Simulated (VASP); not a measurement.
# Na15Cl16 (a cell with a defect) in VASP: single point with PBE

Aim: the single point of Na15Cl16 (a cell with a defect) with PBE.

Program: VASP 6.6.1. These are calculated values, not measurements. Logs are shortened: lines on timing, memory, paths and dates and some standing lists are left out, and cuts for length are marked.

**1. The cell of the first run**

The cell holds a defect, 31 atoms: a = 9.863 Å, b = 9.863 Å, c = 9.863 Å, α = 109.47°, β = 109.47°, γ = 109.47°.

**2. Single point, PBE**

Contents of INCAR:

```
SYSTEM = Na15Cl16
  PREC = Accurate
  ENCUT = 520
  EDIFF = 1E-6
  ISMEAR = 0
  SIGMA = 0.02
  LREAL = Auto
  LASPH = .True.
  NELM = 80
  ALGO = Normal
  ISIF = 2
  LWAVE = .False.
  LCHARG = .False.
  GGA = PE
  NELECT = 218.0
  NBANDS = 130
  KPAR = 2
```

Contents of KPOINTS:

```
Automatic mesh
0
Gamma
  2 2 2
  0.5 0.5 0.5
```

Contents of POSCAR:

```
Na15Cl16
1.0
   -5.6941867572     -5.6941867572      5.6941867572
    5.6941867572     -5.6941867572     -5.6941867572
    5.6941867572      5.6941867572      5.6941867572
Na Cl
15 16
Direct
    0.1250000273      0.7499999881      0.1250000273
    0.5057284074      0.5114568812      0.0057284739
    0.2494472978      0.4901084420      0.2494472978
    0.0057284739      0.5114568812      0.5057284074
    0.7512767288      0.7499999881      0.4987231928
    0.4987231928      0.7499999881      0.7512767288
    0.0005526689      0.0098914915      0.0005526689
    0.7397123030      0.2456506187      0.0059382492
    0.5102876186      0.2543493148      0.2440616297
    0.2440616297      0.2543493148      0.5102876186
    0.0059382492      0.2456506187      0.7397123030
    0.7406612533      0.4901086176      0.7406612533
    0.7442716020     -0.0114568599      0.2442715807
    0.5093388439      0.0098914915      0.5093388439
    0.2442715807     -0.0114568599      0.7442716020
    0.2515605057      0.7499999881      0.4894545295
   -0.0015605389      0.7499999881      0.7605454799
    0.5029024551      0.5058049767      0.5029024551
    0.2534586696      0.4998430191      0.7463842830
   -0.0291459531      0.4417080274     -0.0291459531
    0.7605454799      0.7499999881     -0.0015605389
    0.4894545295      0.7499999881      0.2515605057
   -0.0034587029      0.0001570022      0.5036156386
    0.7528917092      0.2499999668      0.4971083002
    0.4971083002      0.2499999668      0.7528917092
    0.2528916879      0.2499999668     -0.0028917211
   -0.0028917211      0.2499999668      0.2528916879
    0.7463842830      0.4998430191      0.2534586696
    0.7470975543     -0.0058048676      0.7470975543
    0.5036156386      0.0001570022     -0.0034587029
    0.2791460954      0.0582920818      0.2791460954
```

Potentials or basis: VASP PAW PBE potentials, release 64 (Na_pv, Cl).

Command:

```console
> cat potpaw_PBE.64/Na_pv/POTCAR potpaw_PBE.64/Cl/POTCAR > POTCAR
> mpirun -np 2 vasp_std > vasp.out
```

OUTCAR:

```text
SYSTEM = Na15Cl16
   PREC = Accurate
   ENCUT = 520
   EDIFF = 1E-6
   ISMEAR = 0
   LREAL = Auto
   LASPH = .True.
   NELM = 80
   ISIF = 2
   GGA = PE
   NELECT = 218.0

 ion  position               nearest neighbor table
   1  0.125  0.750  0.125-  20 2.48  31 2.48
   2  0.506  0.511  0.006-
   3  0.249  0.490  0.249-
   4  0.006  0.511  0.506-
   5  0.751  0.750  0.499-
   6  0.499  0.750  0.751-
   7  0.001  0.010  0.001-
   8  0.740  0.246  0.006-  20 2.66  30 2.69
   9  0.510  0.254  0.244-  31 2.66  28 2.69
  10  0.244  0.254  0.510-  31 2.66  19 2.69
  11  0.006  0.246  0.740-  20 2.66  23 2.69
  12  0.741  0.490  0.741-
  13  0.744  0.989  0.244-
  14  0.509  0.010  0.509-
  15  0.244  0.989  0.744-
  16  0.252  0.750  0.489-
  17  0.998  0.750  0.761-
  18  0.503  0.506  0.503-
  19  0.253  0.500  0.746-  10 2.69
  20  0.971  0.442  0.971-   1 2.48   8 2.66  11 2.66
  21  0.761  0.750  0.998-
  22  0.489  0.750  0.252-
  23  0.997  0.000  0.504-  11 2.69
  24  0.753  0.250  0.497-
  25  0.497  0.250  0.753-
  26  0.253  0.250  0.997-
  27  0.997  0.250  0.253-
  28  0.746  0.500  0.253-   9 2.69
  29  0.747  0.994  0.747-
  30  0.504  0.000  0.997-   8 2.69
  31  0.279  0.058  0.279-   1 2.48   9 2.66  10 2.66

  LATTYP: Found a body centered cubic cell.
 ALAT       =    11.3883735144

  Lattice vectors:

 A1 = (  -5.6941867572,  -5.6941867572,   5.6941867572)
 A2 = (   5.6941867572,  -5.6941867572,  -5.6941867572)
 A3 = (   5.6941867572,   5.6941867572,   5.6941867572)

Analysis of symmetry for initial positions (statically):
=====================================================================
 Subroutine PRICEL returns:
 Original cell was already a primitive cell.

 Routine SETGRP: Setting up the symmetry group for a
 body centered cubic supercell.

 Subroutine GETGRP returns: Found  8 space group operations
 (whereof  2 operations were pure point group operations)
 out of a pool of 48 trial point group operations.

The static configuration has the point symmetry C_1h.
 The point group associated with its full space group is D_2h.

Analysis of symmetry for dynamics (positions and initial velocities):
=====================================================================
 Subroutine PRICEL returns:
 Original cell was already a primitive cell.

 Routine SETGRP: Setting up the symmetry group for a
 body centered cubic supercell.

 Subroutine GETGRP returns: Found  8 space group operations
 (whereof  2 operations were pure point group operations)
 out of a pool of 48 trial point group operations.

The dynamic configuration has the point symmetry C_1h.
 The point group associated with its full space group is D_2h.

 Subroutine INISYM returns: Found  8 space group operations
 (whereof  2 operations are pure point group operations),
 and found     1 'primitive' translations

----------------------------------------------------------------------------------------

                                     Primitive cell

  volume of cell :     738.5078

  direct lattice vectors                    reciprocal lattice vectors
    -5.694186757 -5.694186757  5.694186757     0.000000000 -0.087808852  0.087808852
     5.694186757 -5.694186757 -5.694186757     0.087808852 -0.087808852  0.000000000
     5.694186757  5.694186757  5.694186757     0.087808852  0.000000000  0.087808852

  length of vectors
     9.862620771  9.862620771  9.862620771     0.124180469  0.124180469  0.124180469

  position of ions in fractional coordinates (direct lattice)
     0.125000027  0.749999988  0.125000027
     0.505728407  0.511456881  0.005728474
     0.249447298  0.490108442  0.249447298
     0.005728474  0.511456881  0.505728407
     0.751276729  0.749999988  0.498723193
     0.498723193  0.749999988  0.751276729
[... 23 lines left out ...]
     0.503615639  0.000157002  0.996541297
     0.279146095  0.058292082  0.279146095

  ion indices of the primitive-cell ions
   primitive index   ion index
                 1           1
                 2           2
                 3           3
                 4           4
                 5           5
                 6           6
[... 23 lines left out ...]
                30          30
                31          31

----------------------------------------------------------------------------------------

 KPOINTS: Automatic mesh

Automatic generation of k-mesh.
 Grid dimensions read from file:
 generate k-points for:    2    2    2

 Generating k-lattice:

  Cartesian coordinates                     Fractional coordinates (reciprocal lattice)
     0.000000000 -0.043904426  0.043904426     0.500000000  0.000000000  0.000000000
     0.043904426 -0.043904426  0.000000000     0.000000000  0.500000000  0.000000000
     0.043904426  0.000000000  0.043904426     0.000000000  0.000000000  0.500000000

  Length of vectors
     0.062090234  0.062090234  0.062090234

  Shift w.r.t. Gamma in fractional coordinates (k-lattice)
     0.500000000  0.500000000  0.500000000

 Subroutine IBZKPT returns following result:
 ===========================================

 Found      3 irreducible k-points:

 Following reciprocal coordinates:
            Coordinates               Weight
  0.250000  0.250000  0.250000      2.000000
 -0.250000  0.250000  0.250000      4.000000
  0.250000 -0.250000  0.250000      2.000000
   k-points           NKPTS =      3   k-points in BZ     NKDIM =      3   number of bands    NBANDS=    130
   number of dos      NEDOS =    301   number of ions     NIONS =     31
   total plane-waves  NPLWV = 512000
   dimension x,y,z NGX =    80 NGY =   80 NGZ =   80
   dimension x,y,z NGXF=   160 NGYF=  160 NGZF=  160
   ions per type =              15  16
   NGX,Y,Z   is equivalent  to a cutoff of  13.48, 13.48, 13.48 a.u.
   NGXF,Y,Z  is equivalent  to a cutoff of  26.97, 26.97, 26.97 a.u.
 SYSTEM =  Na15Cl16
   PREC   = accura    normal or accurate (medium, high low for compatibility)
   ISTART =      0    job   : 0-new  1-cont  2-samecut
   ICHARG =      2    charge: 1-file 2-atom 10-const
   ISPIN  =      1    spin polarized calculation?
   LNONCOLLINEAR =      F non collinear calculations
   LSORBIT =      F    spin-orbit coupling
   LASPH  =      T    aspherical Exc in radial PAW
   ENCUT  =  520.0 eV  38.22 Ry    6.18 a.u.  18.34 18.34 18.34*2*pi/ulx,y,z
   NELM   =     80;   NELMIN=  2; NELMDL= -5     # of ELM steps
   EDIFF  = 0.1E-05   stopping-criterion for ELM
   LREAL  =      T    real-space projection
   EDIFFG = 0.1E-04   stopping-criterion for IOM
   NSW    =      0    number of steps for IOM
   IBRION =     -1    ionic relax: 0-MD 1-quasi-New 2-CG
   NFREE  =      0    steps in history (QN), initial steepest desc. (CG)
   ISIF   =      2    stress and relaxation
   ISYM   =      2    0-nonsym 1-usesym 2-fastsym
   POTIM  = 0.5000    time-step for ionic-motion
   TEBEG  =    0.0;   TEEND  =   0.0 temperature during run
   PSTRESS=    0.0 pullay stress
   NELECT =     218.0000    total number of electrons
   NUPDOWN=      -1.0000    fix difference up-down
   EMIN   =  10.00;   EMAX   =-10.00  energy-range for DOS
   EFERMI =   0.00;   METHOD = LEGACY
   ISMEAR =     0;   SIGMA  =   0.02  broadening in eV -4-tet -1-fermi 0-gaus
   EFERMI_NEDOS =   21; number of points for ismear=-14 and -15
   IALGO  =     38    algorithm
   IMIX   =      4    mixing-type and parameters
     AMIX     =   0.40;   BMIX     =  1.00
     AMIX_MAG =   1.60;   BMIX_MAG =  1.00
  volume/ion in A,a.u.               =      23.82       160.76
  Fermi-wavevector in a.u.,A,eV,Ry     =   1.090039  2.059875 16.166233  1.188185
  Thomas-Fermi vector in A             =   2.226255
   LORBIT       =      0    0 simple, 1 ext, 2 COOP (PROOUT), +10 PAW based schemes
   GGA     = PE    functional components
   LHFCALC =     F    Hartree Fock is set to
   AEXX    =    0.0000 exact exchange contribution
   IVDW    =     0    specifies the selected vdW correction
   LEPSILON=     F    determine dielectric tensor
   LRPA    =     F    only Hartree local field effects (RPA)
 non-spin polarized calculation
 Gauss-broadening in eV      SIGMA  =   0.02
  energy-cutoff  :      520.00
  volume of cell :      738.51
 maximum number of plane-waves:     19929
 NGX is ok and might be reduce to    80

 number of electron     218.0000023 magnetization

 Free energy of the ion-electron system (eV)
  ---------------------------------------------------
  ext. energy  EPLUGINS =         0.00000000
  ---------------------------------------------------
  free energy    TOTEN  =      -102.60188953 eV

  energy without entropy =     -102.60188953  energy(sigma->0) =     -102.60188953

 E-fermi :  -0.8651     XC(G=0):  -7.9488

 val. band max:       -0.9887854141   @ k =   0.2500   0.2500   0.2500
 cond. band min:       4.5818119268   @ k =  -0.2500   0.2500   0.2500
 fundamental gap:      5.5705973409
 Fermi energy:        -0.8651213736

 k-point     1 :       0.2500    0.2500    0.2500
  band No.  band energies     occupation
      1     -22.4814      2.00000
      2     -22.4631      2.00000
      3     -22.4340      2.00000
      4     -22.1306      2.00000
      5     -22.1281      2.00000
      6     -22.1274      2.00000
[... 113 lines left out ...]
    120       7.0692      0.00000
    121       7.1326      0.00000

 k-point     2 :      -0.2500    0.2500    0.2500
  band No.  band energies     occupation
      1     -22.4814      2.00000
      2     -22.4631      2.00000
      3     -22.4340      2.00000
      4     -22.1302      2.00000
      5     -22.1292      2.00000
      6     -22.1268      2.00000
[... 113 lines left out ...]
    120       6.9295      0.00000
    121       6.9614      0.00000

 k-point     3 :       0.2500   -0.2500    0.2500
  band No.  band energies     occupation
      1     -22.4814      2.00000
      2     -22.4631      2.00000
      3     -22.4340      2.00000
      4     -22.1307      2.00000
      5     -22.1280      2.00000
      6     -22.1274      2.00000
[... 113 lines left out ...]
    120       6.7811      0.00000
    121       7.0252      0.00000
 [bands above 121 left out]

------------------------ aborting loop because EDIFF is reached ----------------------------------------

  FORCE on cell =-STRESS in cart. coord.  units (eV):
  Direction    XX          YY          ZZ          XY          YZ          ZX
  --------------------------------------------------------------------------------------
  -------------------------------------------------------------------------------------
  Total        8.5484230      8.5484230      4.6651843     -2.1714840      0.0000000     -0.0000000
  in kB       18.5456251     18.5456251     10.1210199     -4.7109892      0.0000000     -0.0000000
  external PRESSURE =      15.7374233 kB  Pullay stress =       0.0000000 kB

 VOLUME and BASIS-vectors are now :
 -----------------------------------------------------------------------------
  energy-cutoff  :      520.00
  volume of cell :      738.51
      direct lattice vectors                 reciprocal lattice vectors
    -5.694186757 -5.694186757  5.694186757     0.000000000 -0.087808852  0.087808852
     5.694186757 -5.694186757 -5.694186757     0.087808852 -0.087808852  0.000000000
     5.694186757  5.694186757  5.694186757     0.087808852  0.000000000  0.087808852

 POSITION                                       TOTAL-FORCE (eV/Angst)
 -----------------------------------------------------------------------------------
      4.27064     -4.27064     -2.84709        -0.000000     -0.000000     -0.000000
      0.06524     -5.75942      0.00000        -0.000147      0.000147     -0.000000
      2.79077     -2.79077      0.05003         0.003153     -0.003153     -0.008400
      5.75942     -0.06524      0.00000        -0.000147      0.000147     -0.000000
      2.83255     -5.70873      2.84709         0.001693      0.001693     -0.000000
      5.70873     -2.83255      2.84709        -0.001693     -0.001693     -0.000000
[... 23 lines left out ...]
      2.80770      2.80592      8.54128         0.005445     -0.000774     -0.000000
      0.33193     -0.33193      2.84709         0.001611     -0.001611     -0.000000
 -----------------------------------------------------------------------------------
    total drift:                                0.002276     -0.002276     -0.001123

  FREE ENERGIE OF THE ION-ELECTRON SYSTEM (eV)
  ---------------------------------------------------
  free  energy   TOTEN  =      -102.6018895282 eV

  energy  without entropy=     -102.6018895282  energy(sigma->0) =     -102.60188953
```

It took 4.6 min on 2 MPI ranks of Intel Xeon 6975P-C (Granite Rapids), shared host; peak memory 0.99 GiB.

Results:

| Quantity | Value |
| --- | --- |
| Free energy | -102.6019 eV |
| Largest force | 0.014 eV/Å |

Forces in eV/Å, atoms in the order of the input:
```
Na   0.000  0.000  0.000
Na   0.000  0.000  0.000
Na   0.003 -0.003 -0.008
Na   0.000  0.000  0.000
Na   0.002  0.002  0.000
Na  -0.002 -0.002  0.000
Na  -0.003  0.003  0.008
Na   0.004  0.000  0.000
Na  -0.004  0.000  0.000
Na   0.000  0.004  0.000
Na   0.000 -0.004  0.000
Na   0.003 -0.003  0.008
Na   0.000  0.000  0.000
Na  -0.003  0.003 -0.008
Na   0.000  0.000  0.000
Cl  -0.010 -0.010 -0.001
Cl   0.010  0.010  0.001
Cl   0.007 -0.007  0.000
Cl  -0.001  0.005  0.000
Cl  -0.002  0.002  0.000
Cl  -0.010 -0.010  0.001
Cl   0.010  0.010 -0.001
Cl   0.001 -0.005  0.000
Cl  -0.008 -0.008  0.000
Cl   0.008  0.008  0.000
Cl  -0.008 -0.008  0.000
Cl   0.008  0.008  0.000
Cl  -0.005  0.001  0.000
Cl  -0.007  0.007  0.000
Cl   0.005 -0.001  0.000
Cl   0.002 -0.002  0.000
```

Levels at points of the mesh, in eV from the Fermi level:
```csv
k point,band 107,band 108,band 109,band 110,band 111,band 112
"(0.25, 0.25, 0.25)",-0.19,-0.18,-0.12,6.10,6.27,6.33
```

Caveat: the cell carries a net charge on a neutralising background, which shifts energy and pressure; the cell is charged against a uniform background, so pressure and absolute levels hang on convention.
